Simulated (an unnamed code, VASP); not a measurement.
One calculation of SnO2, two programs

POSCAR

```
SnO2
1.0
    3.0620983350      0.0000000000      0.0000000000
   -1.5310491675      2.6518549470      0.0000000000
    0.0000000000      0.0000000000     28.8864204808
Sn O
1 2
Direct
    0.3333333333      0.6666666667      0.3115650832
    0.6666666667      0.3333333333      0.3533667906
    0.6666666667      0.3333333333      0.2697633758
```

Contents of INCAR.step1:

```
PREC = Accurate
ENCUT = 520
ISMEAR = 0
SIGMA = 0.01
LREAL = F
LASPH = T
NELM = 100
LDIPOL = T
IDIPOL = 3
DIPOL = 0.5 0.5 0.312
NBANDS = 20
GGA = PE
ALGO = Normal
EDIFF = 1E-4
LWAVE = T
LCHARG = F
```

Contents of INCAR.step2:

```
PREC = Accurate
ENCUT = 520
EDIFF = 1E-6
ISMEAR = 0
SIGMA = 0.01
LREAL = F
LASPH = T
NELM = 100
ALGO = Normal
ISIF = 2
LWAVE = F
LCHARG = F
LDIPOL = T
IDIPOL = 3
DIPOL = 0.5 0.5 0.312
METAGGA = R2SCAN
LMIXTAU = T
NBANDS = 20
ISTART = 1
```

Contents of KPOINTS:

```
Automatic mesh
0
Gamma
  9 9 1
```

Input for the unnamed code:

```yaml
crystal:
  lattice:
    - [3.062098335, 0.0, 0.0]
    - [-1.5310491675, 2.651854947, 0.0]
    - [0.0, 0.0, 28.8864204808]
  atoms:
    - { symbol: Sn, position: [0.3333333333, 0.6666666667, 0.3115650832] }
    - { symbol: O, position: [0.6666666667, 0.3333333333, 0.3533667906] }
    - { symbol: O, position: [0.6666666667, 0.3333333333, 0.2697633758] }
  periodic: [true, true, false]
kpoints:
  mp_grid: { grid: [9, 9, 1] }
hamiltonian:
  xc: r2scan
scf:
  occupations: { method: fixed }
output:
  optics:
    e_range: [0, 12]
    de: 0.05
    sigma: 0.1
    bands: { spectra_wanted_up_to: 12 }
```

Alike in both runs: task single point; functional r2SCAN; k mesh 9 × 9 × 1; no spin polarisation.

|  | VASP | unnamed code |
| --- | --- | --- |
| version | VASP 6.6.1 | unnamed code |
| potentials or method | VASP PAW PBE potentials, release 64 (Sn_d, O) | plane waves, PAW |
| plane-wave cutoff (eV) | 520 | 500 |
| occupations | gaussian, width 0.01 eV | fixed |
| valence electrons in the cell | 26 | 26 |

|  | VASP | unnamed code | unnamed code less VASP |
| --- | --- | --- | --- |
| gap on the k mesh at the Fermi level (eV) | 1.02 | 1.04 | +0.019 |

VASP's potentials were made for PBE, not for r2SCAN.

Run times:

|  | unnamed code | VASP |
| --- | --- | --- |
| wall time | 18 s | not given |
| run on | 4 threads | 1 core |
| processor | Intel Xeon Platinum 8375C (Ice Lake) | Intel Xeon 8259CL |
| launch command | `dft run input.yaml --threads 4 --pin off --max-ram 5529MiB --backend cpu --events-out ev --progress --plain --runs-dir out` | `mpirun -np 1 vasp_std > vasp.out` |

Each run was timed once on a shared host, so it is rough. A run may also have computed things that aren't shown. The unnamed code was a development build.
